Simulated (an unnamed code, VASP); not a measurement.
One calculation of Ru, two programs

File INCAR:

```
  PREC = Accurate
  ENCUT = 520
  EDIFF = 1E-7
  ISMEAR = 0
  SIGMA = 0.1
  LREAL = F
  LASPH = T
  NELM = 100
  ALGO = Normal
  ISIF = 2
  LWAVE = F
  LCHARG = F
  GGA = PE
  NBANDS = 28
```

KPOINTS

```
regular mesh
0
Gamma
  6 6 6
```

The input POSCAR:

```
Ru
1.0
    4.3001243195      0.0000000000      0.0000000000
   -2.1500621598      3.7240169001      0.0000000000
    0.0000000000      0.0000000000      2.6593728430
Ru
3
Direct
    0.0000000000      0.0000000000      0.0000000000
    0.3333333333      0.6666666667      0.5000000000
    0.6666666667      0.3333333333      0.5000000000
```

Input for the unnamed code:

```yaml
crystal:
  lattice:
    - [4.30012432, 0.0, 0.0]
    - [-2.15006216, 3.7240169005, 0.0]
    - [0.0, 0.0, 2.6593728439]
  atoms:
    - { symbol: Ru, position: [0.0, 0.0, 0.0] }
    - { symbol: Ru, position: [0.3333333333, 0.6666666667, 0.5] }
    - { symbol: Ru, position: [0.6666666667, 0.3333333333, 0.5] }
basis:
  ecutwfc: 420
kpoints:
  mp_grid: { grid: [6, 6, 6] }
hamiltonian:
  xc: pbe
scf:
  occupations: { method: gaussian, width: 0.1 }
output:
  forces: true
  stress: true
  eigenvalues: true
```

Alike in both runs: task single point; functional PBE; k mesh 6 × 6 × 6; occupations gaussian, width 0.1 eV; no spin polarisation.

```csv
,VASP,unnamed code
version,VASP 6.6.1,unnamed code
potentials or method,"VASP PAW PBE potentials, release 64 (Ru_pv)","scalar-relativistic, plane waves, PAW"
plane-wave cutoff (eV),520,420
valence electrons in the cell,42,48
```

The unnamed code gave:

```
gap on the k mesh at the Fermi level (eV)                     : none
pressure (GPa)                                                : -1.7
traceless stress, the component that is largest in VASP (GPa) : 4.03
```

**Question.** Which values does VASP return?

**Answer.** gap on the k mesh at the Fermi level (eV): none; pressure (GPa): -1.7; traceless stress, the component that is largest in VASP (GPa): 3.95.

A gap of «none» marks a metal or a gap that the smearing closes. VASP's potentials hold 42 valence electrons a cell and the unnamed code's 48, so a difference there can come from the potentials and not from the codes.

The k mesh is coarse, so the values compare programs but aren't converged.

Time and hardware:

|  | unnamed code | VASP |
| --- | --- | --- |
| wall time | 1.7 s | not given |
| run on | 1 thread | 1 core |
| processor | Arm Neoverse V2 | Intel Xeon 6975P-C (Granite Rapids) |
| launch command | `dft run input.yaml --threads 1 --pin off --max-ram 2560MiB --backend cpu --events-out ev --progress --plain --runs-dir out` | `mpirun -np 1 vasp_std > vasp.out` |

Each run was timed once on a shared host, so it is rough. A time includes anything else that the run computed. The unnamed code was a development build. These times show the scale of the cost.
